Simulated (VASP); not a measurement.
# Sn2GeO3 (P1) in VASP: single point with PBE

Aim: the single point of Sn2GeO3 with PBE.

Everything below comes from runs of VASP 6.6.1. Logs are shortened: lines on timing, memory, paths and dates and some standing lists are left out, and cuts for length are marked.

## (1) The cell of the first run

The typed cell holds 12 atoms: a = 4.165 Å, b = 3.516 Å, c = 14.872 Å, α = 89.99°, β = 90.04°, γ = 90.00°.

## (2) Single point, PBE

The input, INCAR:

```
PREC = Accurate ; ENCUT = 520
EDIFF = 1E-7 ; ISMEAR = 0
SIGMA = 0.1 ; LREAL = F
LASPH = T ; NELM = 60
ALGO = Normal ; ISIF = 2
LWAVE = F ; LCHARG = F
GGA = PE ; NBANDS = 72
```

The input, KPOINTS:

```
Automatic mesh
0
Gamma
  4 4 1
```

The input, POSCAR:

```
Sn2GeO3
1.0
    4.1651153758      0.0014755078      0.0001876466
   -0.0012437022      3.5155369627      0.0010243539
   -0.0119795380     -0.0004844230     14.8716359791
Sn Ge O
4 2 6
Direct
   -0.0071279887      0.4998733593      0.9024822402
   -0.0078723538      0.4999483533      0.2539882554
    0.4924749439      0.0001333498      0.0975221077
    0.4916924011      0.0000793776      0.7460263656
    0.0720082723      0.4998835768      0.5675016989
    0.5716944657     -0.0000108587      0.4324884571
    0.4926363820      0.4999847407      0.8350908037
    0.4929895161      0.5000237052      0.1863903803
    0.4579169438      0.5000362630      0.4992487093
   -0.0070542489     -0.0000182849      0.8135981219
   -0.0073028011      0.0000373857      0.1649102281
   -0.0420555324      0.0000290321      0.5007526319
```

Potentials or basis: VASP PAW PBE potentials, release 64 (Sn_d, Ge_d, O).

Command:

```bash
cat potpaw_PBE.64/Sn_d/POTCAR potpaw_PBE.64/Ge_d/POTCAR potpaw_PBE.64/O/POTCAR > POTCAR
mpirun -np 1 vasp_std > vasp.out
```

OUTCAR:

```text
PREC = Accurate
   ENCUT = 520
   EDIFF = 1E-7
   ISMEAR = 0
   LREAL = F
   LASPH = T
   NELM = 60
   ISIF = 2
   GGA = PE

 ion  position               nearest neighbor table
   1  0.993  0.500  0.902-  10 2.20  10 2.20   7 2.31   7 2.31   4 3.58   4 3.58   4 3.59   4 3.59

   2  0.992  0.500  0.254-  11 2.20  11 2.20   8 2.31   8 2.32   3 3.58   3 3.58   3 3.59   3 3.59

   3  0.492  0.000  0.098-   8 2.20   8 2.20  11 2.31  11 2.31   2 3.58   2 3.58   2 3.59   2 3.59

   4  0.492  0.000  0.746-   7 2.20   7 2.20  10 2.31  10 2.32   1 3.58   1 3.58   1 3.59   1 3.59

   5  0.072  0.500  0.568-   9 1.90  12 2.07  12 2.07
   6  0.572  1.000  0.432-  12 1.90   9 2.07   9 2.07
   7  0.493  0.500  0.835-   4 2.20   4 2.20   1 2.31   1 2.31
   8  0.493  0.500  0.186-   3 2.20   3 2.20   2 2.31   2 2.32
   9  0.458  0.500  0.499-   5 1.90   6 2.07   6 2.07
  10  0.993  1.000  0.814-   1 2.20   1 2.20   4 2.31   4 2.32
  11  0.993  0.000  0.165-   2 2.20   2 2.20   3 2.31   3 2.31
  12  0.958  0.000  0.501-   6 1.90   5 2.07   5 2.07

  LATTYP: Found a triclinic cell.
 ALAT       =     5.4504290268
 B/A-ratio  =     0.6450019466
 C/A-ratio  =     2.7285266424
 COS(alpha) =     0.0002590903
 COS(beta)  =     0.0007482648
 COS(gamma) =     0.6450015692

  Lattice vectors:

 A1 = (   4.1663590780,  -3.5140614549,  -0.0008367073)
 A2 = (   0.0012437022,  -3.5155369627,  -0.0010243539)
 A3 = (   0.0119795380,   0.0004844230, -14.8716359791)

Analysis of symmetry for initial positions (statically):
=====================================================================
 Subroutine PRICEL returns:
 Original cell was already a primitive cell.

 Routine SETGRP: Setting up the symmetry group for a
 triclinic supercell.

 Subroutine GETGRP returns: Found  1 space group operations
 (whereof  1 operations were pure point group operations)
 out of a pool of  2 trial point group operations.

The static configuration has the point symmetry C_1 .

Analysis of symmetry for dynamics (positions and initial velocities):
=====================================================================
 Subroutine PRICEL returns:
 Original cell was already a primitive cell.

 Routine SETGRP: Setting up the symmetry group for a
 triclinic supercell.

[... 117 lines left out ...]
   POTIM  = 0.5000    time-step for ionic-motion
   TEBEG  =    0.0;   TEEND  =   0.0 temperature during run
   PSTRESS=    0.0 pullay stress
   NELECT =     120.0000    total number of electrons
   NUPDOWN=      -1.0000    fix difference up-down
   EMIN   =  10.00;   EMAX   =-10.00  energy-range for DOS
   EFERMI =   0.00;   METHOD = LEGACY
   ISMEAR =     0;   SIGMA  =   0.10  broadening in eV -4-tet -1-fermi 0-gaus
   EFERMI_NEDOS =   21; number of points for ismear=-14 and -15
   IALGO  =     38    algorithm
   IMIX   =      4    mixing-type and parameters
     AMIX     =   0.40;   BMIX     =  1.00
     AMIX_MAG =   1.60;   BMIX_MAG =  1.00
  volume/ion in A,a.u.               =      18.15       122.46
  Fermi-wavevector in a.u.,A,eV,Ry     =   1.342176  2.536344 24.510023  1.801436
  Thomas-Fermi vector in A             =   2.470351
   LORBIT       =      0    0 simple, 1 ext, 2 COOP (PROOUT), +10 PAW based schemes
   GGA     = PE    functional components
   LHFCALC =     F    Hartree Fock is set to
   AEXX    =    0.0000 exact exchange contribution
   IVDW    =     0    specifies the selected vdW correction
   LEPSILON=     F    determine dielectric tensor
   LRPA    =     F    only Hartree local field effects (RPA)
 non-spin polarized calculation
 Gauss-broadening in eV      SIGMA  =   0.10
  energy-cutoff  :      520.00
  volume of cell :      217.76
 maximum number of plane-waves:      5891
 NGX is ok and might be reduce to    32
   NGX = 15   NGY = 13   NGZ = 55

 number of electron     119.9999976 magnetization

 Free energy of the ion-electron system (eV)
  ---------------------------------------------------
  ext. energy  EPLUGINS =         0.00000000
  ---------------------------------------------------
  free energy    TOTEN  =       -68.63740716 eV

  energy without entropy =      -68.63740716  energy(sigma->0) =      -68.63740716

 E-fermi :   5.6612     XC(G=0):  -9.8083

 val. band max:        5.2108683231   @ k =  -0.0000   0.2500  -0.0000
 cond. band min:       6.1704779478   @ k =   0.5000   0.5000   0.0000
 fundamental gap:      0.9596096247
 Fermi energy:         5.6612289092

 k-point     1 :       0.0000    0.0000    0.0000
  band No.  band energies     occupation
      1     -19.4711      2.00000
      2     -19.3819      2.00000
      3     -19.3807      2.00000
      4     -19.3713      2.00000
      5     -19.3668      2.00000
      6     -19.3237      2.00000
[... 739 lines left out ...]
     71      10.5241      0.00000
     72      10.5264      0.00000

------------------------ aborting loop because EDIFF is reached ----------------------------------------

  FORCE on cell =-STRESS in cart. coord.  units (eV):
  Direction    XX          YY          ZZ          XY          YZ          ZX
  --------------------------------------------------------------------------------------
  -------------------------------------------------------------------------------------
  Total        0.4039744      0.0960961      0.3642958     -0.0016251     -0.0050331      0.0121434
  in kB        2.9722606      0.7070317      2.6803236     -0.0119564     -0.0370315      0.0893460
  external PRESSURE =       2.1198720 kB  Pullay stress =       0.0000000 kB

 VOLUME and BASIS-vectors are now :
 -----------------------------------------------------------------------------
  energy-cutoff  :      520.00
  volume of cell :      217.76
      direct lattice vectors                 reciprocal lattice vectors
     4.165115376  0.001475508  0.000187647     0.240089349  0.000084881  0.000193402
    -0.001243702  3.515536963  0.001024354    -0.000100768  0.284451529  0.000009184
    -0.011979538 -0.000484423 14.871635979    -0.000003022 -0.000019594  0.067242095

 POSITION                                       TOTAL-FORCE (eV/Angst)
 -----------------------------------------------------------------------------------
      4.12399      1.75835     13.42209        -0.000223      0.000521      0.076014
      4.12866      1.75893      3.77792        -0.001156      0.000031      0.067886
      2.05005      0.00115      1.45041         0.000451     -0.000428     -0.076794
      2.03902      0.00064     11.09472        -0.001174     -0.000214     -0.070585
      0.29250      1.75719      8.44020        -0.011213      0.000524      0.071838
      2.37475      3.51613      6.43294        -0.011349      0.000875     -0.069537
      2.04126      1.75804     12.41977        -0.001117     -0.000647      0.026255
      2.05050      1.75849      2.77253         0.002339     -0.000196      0.026567
      1.90067      1.75833      7.42524         0.013174     -0.000947      0.002950
      4.12474      3.51654     12.10075         0.001217      0.000426     -0.024670
      4.13272      0.00152      2.45267        -0.002690      0.000505     -0.024756
      3.98395      0.00127      7.44719         0.011742     -0.000449     -0.005167
 -----------------------------------------------------------------------------------
    total drift:                                0.001149     -0.000032     -0.000039

  FREE ENERGIE OF THE ION-ELECTRON SYSTEM (eV)
  ---------------------------------------------------
  free  energy   TOTEN  =       -68.6374071625 eV

  energy  without entropy=      -68.6374071625  energy(sigma->0) =      -68.63740716
```

stdout:

```text
POSCAR found type information on POSCAR SnGeO
 POSCAR found :  3 types and      12 ions
 scaLAPACK will be used
 LDA part: xc-table for (Slater+PW92), standard interpolation
 POSCAR, INCAR and KPOINTS ok, starting setup
 FFT: planning ... GRIDC
 FFT: planning ... GRID_SOFT
 FFT: planning ... GRID
 WAVECAR not read
 entering main loop
```

Wall time 3 min (1 thread of Intel Xeon Platinum 8259CL at 2.50GHz (Skylake/Cascade Lake), shared host); peak memory 0.37 GiB.

What came out:

| Item | Value |
| --- | --- |
| Free energy | -68.6374 eV |
| Pressure | 0.2 GPa |
| Largest force | 0.077 eV/Å |
| Band gap on the k mesh | 0.96 eV, indirect (least direct gap 1.75 eV) |

Forces in eV/Å, atoms in the order of the input:
```
Sn   0.000  0.001  0.076
Sn  -0.001  0.000  0.068
Sn   0.000  0.000 -0.077
Sn  -0.001  0.000 -0.071
Ge  -0.011  0.001  0.072
Ge  -0.011  0.001 -0.070
O   -0.001 -0.001  0.026
O    0.002  0.000  0.027
O    0.013 -0.001  0.003
O    0.001  0.000 -0.025
O   -0.003  0.001 -0.025
O    0.012  0.000 -0.005
```

Stress tensor (GPa, compression positive):
```
0.30 0.00 0.01
0.00 0.07 0.00
0.01 0.00 0.27
```

Levels at points of the mesh, in eV from the valence-band top:
```
           k point  band 56  band 57  band 58  band 59  band 60  band 61  band 62  band 63  band 64  band 65
(0.00, 0.00, 0.00)    -2.55    -2.15    -1.03    -0.92    -0.30     1.45     2.06     2.31     3.04     3.12
(0.50, 0.00, 0.00)    -2.43    -1.80    -1.80    -1.34    -1.34     2.45     2.45     2.81     2.81     3.58
(0.00, 0.50, 0.00)    -1.87    -1.46    -1.46    -1.31    -1.31     2.50     2.50     2.60     2.60     3.16
(0.50, 0.50, 0.00)    -2.06    -1.60    -1.60    -1.36    -1.36     0.96     0.96     1.93     1.93     2.37
```

Caveat: the k points lie up to 0.45 Å⁻¹ apart; spin-orbit coupling is left out, which moves the levels of the heavy elements. A k mesh can miss the band edges.
